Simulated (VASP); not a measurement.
# TiSnS4 (P6/mmm) in VASP: relaxation of cell and atoms with PBE

Aim: the relaxation of cell and atoms of TiSnS4 with PBE.

All numbers are computed with VASP 6.6.1; they aren't measurements. Logs are shortened: lines on timing, memory, paths and dates and some standing lists are left out, and cuts for length are marked.

### 1 The cell of the first run

Symmetry: P6/mmm, No. 191, hexagonal system. Conventional cell: a = 3.989 Å, b = 3.989 Å, c = 8.497 Å, α = 90.00°, β = 90.00°, γ = 120.00°. Ti (site symmetry 6/mmm) has 12 S at 3.17 Å and 6 Ti at 3.99 Å and 2 Sn at 4.25 Å within 4.3 Å. Sn (site symmetry 6/mmm) has 12 S at 3.09 Å and 6 Sn at 3.99 Å and 2 Ti at 4.25 Å within 4.3 Å. Within 3.2 Å of S (site symmetry 3m) lie 3 S at 2.30 Å and 3 Sn at 3.09 Å and 3 Ti at 3.17 Å.

The cell was generated, and may not be a known phase.

### 2 Relaxation of cell and atoms, PBE, collinear spin

Contents of INCAR:

```
SYSTEM = TiSnS4
  PREC = Accurate
  ENCUT = 500
  EDIFF = 1E-7
  ISMEAR = 0
  SIGMA = 0.15
  LREAL = .FALSE.
  LASPH = .TRUE.
  NELM = 200
  ALGO = Normal
  ISIF = 3
  LWAVE = .FALSE.
  LCHARG = .FALSE.
  ISPIN = 2
  MAGMOM = 1 0 0 0 0 0
  LORBIT = 11
  LMAXMIX = 4
  GGA = PE
  IBRION = 2
  NSW = 36
  EDIFFG = -0.08
  GGA_COMPAT = .FALSE.
  NELMIN = 4
```

Contents of KPOINTS:

```
regular mesh
0
G
  4 4 2
  0 0 0
```

Contents of POSCAR:

```
TiSnS4
1.0
    3.9888277600      0.0000000000      0.0000000000
   -1.9944138800      3.4544261700      0.0000000000
    0.0000000000      0.0000000000      8.4972057000
Ti Sn S
1 1 4
Direct
    0.0000000000      0.0000000000      0.0000000000
    0.0000000000      0.0000000000      0.5000000000
    0.3333333300      0.6666666700      0.7431401600
    0.3333333300      0.6666666700      0.2568598400
    0.6666666700      0.3333333300      0.7431401600
    0.6666666700      0.3333333300      0.2568598400
```

Potentials or basis: VASP PAW PBE potentials, release 64 (Ti_sv, Sn_d, S).

Command:

```console
$ cat potpaw_PBE.64/Ti_sv/POTCAR potpaw_PBE.64/Sn_d/POTCAR potpaw_PBE.64/S/POTCAR > POTCAR
$ mpirun -np 1 vasp_std > vasp.out
```

OUTCAR:

```text
SYSTEM = TiSnS4
   PREC = Accurate
   ENCUT = 500
   EDIFF = 1E-7
   ISMEAR = 0
   LREAL = .FALSE.
   LASPH = .TRUE.
   NELM = 200
   ISIF = 3
   ISPIN = 2
   LORBIT = 11
   GGA = PE
   IBRION = 2
   NSW = 36
   EDIFFG = -0.08
   NELMIN = 4

 ion  position               nearest neighbor table
   1  0.000  0.000  0.000-
   2  0.000  0.000  0.500-   3 3.09   4 3.09   5 3.09   6 3.09   3 3.09   4 3.09   5 3.09   6 3.09
                             5 3.09   6 3.09   3 3.09   4 3.09
   3  0.333  0.667  0.743-   5 2.30   5 2.30   5 2.30   2 3.09   2 3.09   2 3.09
   4  0.333  0.667  0.257-   6 2.30   6 2.30   6 2.30   2 3.09   2 3.09   2 3.09
   5  0.667  0.333  0.743-   3 2.30   3 2.30   3 2.30   2 3.09   2 3.09   2 3.09
   6  0.667  0.333  0.257-   4 2.30   4 2.30   4 2.30   2 3.09   2 3.09   2 3.09

  LATTYP: Found a hexagonal cell.
 ALAT       =     3.9888277600
 C/A-ratio  =     2.1302513448

  Lattice vectors:

 A1 = (   3.9888277600,   0.0000000000,   0.0000000000)
 A2 = (  -1.9944138800,   3.4544261700,   0.0000000000)
 A3 = (   0.0000000000,   0.0000000000,   8.4972057000)

Analysis of symmetry for initial positions (statically):
=====================================================================
 Subroutine PRICEL returns:
 Original cell was already a primitive cell.

 Routine SETGRP: Setting up the symmetry group for a
 hexagonal supercell.

 Subroutine GETGRP returns: Found 24 space group operations
 (whereof 24 operations were pure point group operations)
 out of a pool of 24 trial point group operations.

The static configuration has the point symmetry D_6h.

Analysis of symmetry for dynamics (positions and initial velocities):
=====================================================================
 Subroutine PRICEL returns:
 Original cell was already a primitive cell.

 Routine SETGRP: Setting up the symmetry group for a
 hexagonal supercell.

 Subroutine GETGRP returns: Found 24 space group operations
 (whereof 24 operations were pure point group operations)
 out of a pool of 24 trial point group operations.

The dynamic configuration has the point symmetry D_6h.

Analysis of structural, dynamic, and magnetic symmetry:
=====================================================================
 Subroutine PRICEL returns:
 Original cell was already a primitive cell.

 Routine SETGRP: Setting up the symmetry group for a
 hexagonal supercell.

 Subroutine GETGRP returns: Found 24 space group operations
 (whereof 24 operations were pure point group operations)
 out of a pool of 24 trial point group operations.

The overall configuration has the point symmetry D_6h.

 Subroutine INISYM returns: Found 24 space group operations
 (whereof 24 operations are pure point group operations),
 and found     1 'primitive' translations

----------------------------------------------------------------------------------------

                                     Primitive cell

  volume of cell :     117.0839

  direct lattice vectors                    reciprocal lattice vectors
     3.988827760  0.000000000  0.000000000     0.250700221  0.144741840  0.000000000
    -1.994413880  3.454426170  0.000000000     0.000000000  0.289483680  0.000000000
     0.000000000  0.000000000  8.497205700     0.000000000  0.000000000  0.117685747

  length of vectors
     3.988827760  3.988827759  8.497205700     0.289483680  0.289483680  0.117685747

  position of ions in fractional coordinates (direct lattice)
     0.000000000  0.000000000  0.000000000
     0.000000000  0.000000000  0.500000000
     0.333333330  0.666666670  0.743140160
     0.333333330  0.666666670  0.256859840
     0.666666670  0.333333330  0.743140160
     0.666666670  0.333333330  0.256859840

  ion indices of the primitive-cell ions
   primitive index   ion index
                 1           1
                 2           2
                 3           3
                 4           4
[... 34 lines left out ...]
  0.250000  0.250000  0.000000      6.000000
  0.000000  0.000000  0.500000      1.000000
  0.250000  0.000000  0.500000      6.000000
  0.500000  0.000000  0.500000      3.000000
  0.250000  0.250000  0.500000      6.000000
   k-points           NKPTS =      8   k-points in BZ     NKDIM =      8   number of bands    NBANDS=     31
   number of dos      NEDOS =    301   number of ions     NIONS =      6
   total plane-waves  NPLWV =  57600
   dimension x,y,z NGX =    30 NGY =   30 NGZ =   64
   dimension x,y,z NGXF=    60 NGYF=   60 NGZF=  128
   ions per type =               1   1   4
   NGX,Y,Z   is equivalent  to a cutoff of  12.50, 12.50, 12.52 a.u.
   NGXF,Y,Z  is equivalent  to a cutoff of  25.01, 25.01, 25.04 a.u.
 SYSTEM =  TiSnS4
   PREC   = accura    normal or accurate (medium, high low for compatibility)
   ISTART =      0    job   : 0-new  1-cont  2-samecut
   ICHARG =      2    charge: 1-file 2-atom 10-const
   ISPIN  =      2    spin polarized calculation?
   LNONCOLLINEAR =      F non collinear calculations
   LSORBIT =      F    spin-orbit coupling
   LASPH  =      T    aspherical Exc in radial PAW
   ENCUT  =  500.0 eV  36.75 Ry    6.06 a.u.   7.27  7.27 15.49*2*pi/ulx,y,z
   NELM   =    200;   NELMIN=  4; NELMDL= -5     # of ELM steps
   EDIFF  = 0.1E-06   stopping-criterion for ELM
   LREAL  =      F    real-space projection
   EDIFFG = -.8E-01   stopping-criterion for IOM
   NSW    =     36    number of steps for IOM
   IBRION =      2    ionic relax: 0-MD 1-quasi-New 2-CG
   NFREE  =      1    steps in history (QN), initial steepest desc. (CG)
   ISIF   =      3    stress and relaxation
   ISYM   =      2    0-nonsym 1-usesym 2-fastsym
   POTIM  = 0.5000    time-step for ionic-motion
   TEBEG  =    0.0;   TEEND  =   0.0 temperature during run
   PSTRESS=    0.0 pullay stress
   NELECT =      50.0000    total number of electrons
   NUPDOWN=      -1.0000    fix difference up-down
   EMIN   =  10.00;   EMAX   =-10.00  energy-range for DOS
   EFERMI =   0.00;   METHOD = LEGACY
   ISMEAR =     0;   SIGMA  =   0.15  broadening in eV -4-tet -1-fermi 0-gaus
   EFERMI_NEDOS =   21; number of points for ismear=-14 and -15
   IALGO  =     38    algorithm
   IMIX   =      4    mixing-type and parameters
     AMIX     =   0.40;   BMIX     =  1.00
     AMIX_MAG =   1.60;   BMIX_MAG =  1.00
  volume/ion in A,a.u.               =      19.51       131.69
  Fermi-wavevector in a.u.,A,eV,Ry     =   1.232818  2.329689 20.678690  1.519841
  Thomas-Fermi vector in A             =   2.367573
   LORBIT       =     11    0 simple, 1 ext, 2 COOP (PROOUT), +10 PAW based schemes
   GGA     = PE    functional components
   LHFCALC =     F    Hartree Fock is set to
   AEXX    =    0.0000 exact exchange contribution
   IVDW    =     0    specifies the selected vdW correction
   LEPSILON=     F    determine dielectric tensor
   LRPA    =     F    only Hartree local field effects (RPA)
 conjugate gradient relaxation of ions
 spin polarized calculation
 Gauss-broadening in eV      SIGMA  =   0.15
  energy-cutoff  :      500.00
  volume of cell :      117.08
 maximum number of plane-waves:      3013
 NGX is ok and might be reduce to    30
   NGX = 15   NGY = 15   NGZ = 31

--------------------------------------- Ionic step        1  -------------------------------------------

 number of electron      50.0000003 magnetization       1.6498456

 Free energy of the ion-electron system (eV)
  ---------------------------------------------------
  ext. energy  EPLUGINS =         0.00000000
  ---------------------------------------------------
  free energy    TOTEN  =       -24.01668210 eV

  energy without entropy =      -23.95299512  energy(sigma->0) =      -23.98483861

------------------------ aborting loop because EDIFF is reached ----------------------------------------

  FORCE on cell =-STRESS in cart. coord.  units (eV):
  Direction    XX          YY          ZZ          XY          YZ          ZX
  --------------------------------------------------------------------------------------
  -------------------------------------------------------------------------------------
  Total       10.1061698     10.1061698     -9.5399325      0.0000000      0.0000000      0.0000000
  in kB      138.2928869    138.2928867   -130.5444928      0.0000000      0.0000000      0.0000000
  external PRESSURE =      48.6804269 kB  Pullay stress =       0.0000000 kB
[... 67 lines left out ...]
--------------------------------------- Ionic step        3  -------------------------------------------

 number of electron      49.9999995 magnetization       1.2286182

 E-fermi :   6.0391     XC(G=0):  -9.9801

 val. band max:        6.0338266731   @ k =   0.5000   0.0000   0.5000
 cond. band min:       6.1844326597   @ k =   0.5000   0.0000   0.5000
 fundamental gap:      0.1506059866
 Fermi energy:         6.0390971226

 spin component 1

 k-point     1 :       0.0000    0.0000    0.0000
  band No.  band energies     occupation
      1     -52.2621      1.00000
      2     -28.5655      1.00000
      3     -28.5655      1.00000
      4     -28.3975      1.00000
      5     -15.8197      1.00000
      6     -15.8197      1.00000
[... 569 lines left out ...]
  FREE ENERGIE OF THE ION-ELECTRON SYSTEM (eV)
  ---------------------------------------------------
  free  energy   TOTEN  =       -26.1435277365 eV

  energy  without entropy=      -26.0913265036  energy(sigma->0) =      -26.11742712

[... ionic steps 4 to 7 ...]

--------------------------------------- Ionic step        8  -------------------------------------------

 number of electron      50.0000010 magnetization       0.0000612

 number of electron      50.0000010 magnetization      -0.0000199
[... 81 lines left out ...]
 number of electron      50.0000010 magnetization       0.0001907

 number of electron      50.0000010 magnetization      -0.0002457

 Free energy of the ion-electron system (eV)
  ---------------------------------------------------
  ext. energy  EPLUGINS =         0.00000000
  ---------------------------------------------------
  free energy    TOTEN  =       -27.23082743 eV

  energy without entropy =      -27.20210331  energy(sigma->0) =      -27.21646537

 E-fermi :   7.9573     XC(G=0): -10.7934

 val. band max:        7.8188034517   @ k =   0.5000   0.0000   0.0000
 cond. band min:       7.9888597713   @ k =   0.5000   0.0000   0.5000
 fundamental gap:      0.1700563196
 Fermi energy:         7.9572719260

 spin component 1

 k-point     1 :       0.0000    0.0000    0.0000
  band No.  band energies     occupation
      1     -50.0138      1.00000
      2     -26.2636      1.00000
      3     -26.2636      1.00000
      4     -26.2043      1.00000
      5     -13.9510      1.00000
      6     -13.9510      1.00000
[... 569 lines left out ...]
  FREE ENERGIE OF THE ION-ELECTRON SYSTEM (eV)
  ---------------------------------------------------
  free  energy   TOTEN  =       -27.2308274329 eV

  energy  without entropy=      -27.2021033119  energy(sigma->0) =      -27.21646537

 reached required accuracy - stopping structural energy minimisation

 total charge

# of ion       s       p       d       tot
------------------------------------------
    1        2.114   6.039   1.814   9.967
    2        1.405   0.598   9.989  11.993
    3        1.412   2.176   0.000   3.588
    4        1.412   2.176   0.000   3.588
    5        1.412   2.176   0.000   3.588
    6        1.412   2.176   0.000   3.588
--------------------------------------------------
tot          9.169  15.339  11.803  36.312

 magnetization (x)

# of ion       s       p       d       tot
------------------------------------------
    1       -0.000  -0.000  -0.000  -0.000
    2        0.000   0.000  -0.000   0.000
    3        0.000   0.000   0.000   0.000
    4        0.000   0.000   0.000   0.000
    5        0.000   0.000   0.000   0.000
    6        0.000   0.000   0.000   0.000
--------------------------------------------------
tot          0.000   0.000  -0.000  -0.000
```

It took 16 min on 1 thread of Oxide Virtual Turin-like, shared host; peak memory 0.27 GiB.

What came out:

* Free energy: -27.2308 eV
* Relaxed volume: 18.37 Å³/atom
* Relaxed cell: a = 4.387 Å, b = 4.387 Å, c = 6.614 Å, α = 90.00°, β = 90.00°, γ = 120.00°
* Space group after relaxing (to 0.1 Å): P6/mmm (No. 191)
* Energy gained by relaxing: 535.7 meV/atom
* Ionic steps: 10
* Pressure after relaxing: -0.1 GPa
* Largest force after relaxing: 0.057 eV/Å
* Band gap on the k mesh: zero (filled and empty bands overlap)
* Net moment: 0.00 μB per cell
* Valence electrons inside the program's atomic spheres: Ti 9.97; Sn 11.99; S 3.59

Forces in eV/Å, atoms in the order of the input:
```
Ti   0.000  0.000  0.000
Sn   0.000  0.000  0.000
S    0.000  0.000  0.057
S    0.000  0.000 -0.057
S    0.000  0.000  0.057
S    0.000  0.000 -0.057
```

Stress tensor (GPa, compression positive):
```
-0.35  0.00  0.00
 0.00 -0.35  0.00
 0.00  0.00  0.35
```

The path:
```
step  energy change (eV)  largest force (eV/Å)  pressure (GPa)  volume (Å³)
   1              0.0000                0.8942            4.87       117.08
   2             -1.8409                0.8608           -3.89       126.39
   3             -2.1268                0.8317           -6.50       129.82
   4             -2.8754                0.8126           -2.34       115.62
   5             -2.9858                0.7241            0.84       109.00
   6             -3.0994                0.4080            0.58       109.17
   7             -3.1958                0.0688            0.20       109.41
   8             -3.1976                0.0330            0.30       109.46
   9             -3.1977                0.0113            0.27       109.45
  10             -3.2141                0.0574           -0.11       110.23
```

Final structure:
```
Ti Sn S
1.0
     4.38681    0.00000    0.00000
    -2.19340    3.79909    0.00000
     0.00000    0.00000    6.61425
Ti Sn S
1 1 4
Direct
  0.00000 0.00000 0.00000
  0.00000 0.00000 0.50000
  0.33333 0.66667 0.78291
  0.33333 0.66667 0.21709
  0.66667 0.33333 0.78291
  0.66667 0.33333 0.21709
```

Levels at points of the mesh, in eV from the Fermi level:
Spin up:
| k point | band 23 | band 24 | band 25 | band 26 | band 27 | band 28 |
| --- | --- | --- | --- | --- | --- | --- |
| (0.00, 0.00, 0.00) | -2.21 | -2.21 | -2.18 | 0.04 | 0.58 | 0.58 |
| (0.50, 0.00, 0.00) | -0.40 | -0.14 | 0.27 | 0.41 | 0.85 | 0.98 |
| (0.00, 0.00, 0.50) | -1.74 | -1.54 | -1.43 | -0.54 | 0.22 | 0.72 |
| (0.50, 0.00, 0.50) | -0.66 | -0.30 | -0.15 | 0.03 | 0.59 | 1.15 |
Spin down:
| k point | band 21 | band 22 | band 23 | band 24 | band 25 | band 26 | band 27 | band 28 | band 29 | band 30 |
| --- | --- | --- | --- | --- | --- | --- | --- | --- | --- | --- |
| (0.00, 0.00, 0.00) | -2.43 | -2.43 | -2.21 | -2.21 | -2.18 | 0.03 | 0.58 | 0.58 | 1.16 | 1.36 |
| (0.50, 0.00, 0.00) | -1.67 | -0.68 | -0.40 | -0.14 | 0.27 | 0.40 | 0.85 | 0.98 | 1.07 | 1.65 |
| (0.00, 0.00, 0.50) | -2.73 | -1.74 | -1.74 | -1.54 | -1.43 | -0.54 | 0.22 | 0.72 | 0.72 | 1.31 |
| (0.50, 0.00, 0.50) | -2.74 | -0.66 | -0.66 | -0.30 | -0.15 | 0.03 | 0.59 | 1.15 | 1.54 | 1.56 |

Caveat: the k points lie up to 0.47 Å⁻¹ apart in the final cell, too coarse for converged energies and pressures of a metal; a cell axis changed by over 15 % at a fixed basis, so the end point is rough; spin-orbit coupling is left out, which moves the levels of the heavy elements; the relaxation stopped at a loose force limit of 0.08 eV/Å, so its end isn't a converged minimum.

The gap in the log of VASP goes by the Fermi energy; the results here count the filled bands.